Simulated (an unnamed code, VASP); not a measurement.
## HfO2 in VASP and in the unnamed code

```
Hf O
1.0
     0.00000    2.65562    2.46593
     2.65562    0.00000    2.46593
     2.65562    2.65562    0.00000
Hf O
1 2
Direct
  0.00000 0.00000 0.00000
  0.25000 0.25000 0.25000
  0.75000 0.75000 0.75000
```

Change from the starting cell: strain +0.050 along x and y, -0.025 along z, atoms carried along.

Alike in both runs: task single point; functional r2SCAN; k mesh 8 × 8 × 8; occupations gaussian, width 0.05 eV; no spin polarisation.

```csv
,VASP,unnamed code
version,VASP 6.6.1,unnamed code
potentials or method,"VASP PAW PBE potentials, release 64 (Hf_pv, O)","scalar-relativistic, plane waves, PAW"
plane-wave cutoff (eV),520,500
valence electrons in the cell,22,38
```

The unnamed code gave:

| Quantity | Value |
| --- | --- |
| gap on the k mesh at the Fermi level (eV) | 3.30 |
| least direct gap on the mesh (eV) | 3.45 |
| pressure (GPa) | -16.5 |
| traceless stress, the component that is largest in VASP (GPa) | 22.05 |

Task: What did VASP give for the same quantities?

Result: gap on the k mesh at the Fermi level (eV): 3.27; least direct gap on the mesh (eV): 3.44; pressure (GPa): -19.8; traceless stress, the component that is largest in VASP (GPa): 22.36.

VASP's potentials were made for PBE, not for r2SCAN. With one functional, cell and mesh, what is left measures potentials, basis and numerics. VASP's potentials hold 22 valence electrons a cell and the unnamed code's 38, so a difference there can come from the potentials and not from the codes.

Spin-orbit coupling is off throughout.

Cost of the runs:

|  | VASP | unnamed code |
| --- | --- | --- |
| wall time | not given | 4.6 s |
| run on | 1 core | 2 threads |
| processor | Intel Xeon Platinum 8488C (Sapphire Rapids) | virtual AMD Turin (Zen 5) |
| launch command | `mpirun -np 1 vasp_std > vasp.out` | `dft run input.yaml --threads 2 --pin off --max-ram 5120MiB --backend cpu --events-out ev --progress --plain --runs-dir out` |

Each time is that of a single run on a host shared with other jobs, which can slow it. A run may also have computed things that aren't shown. The unnamed code was a development build. These times show the scale of the cost.
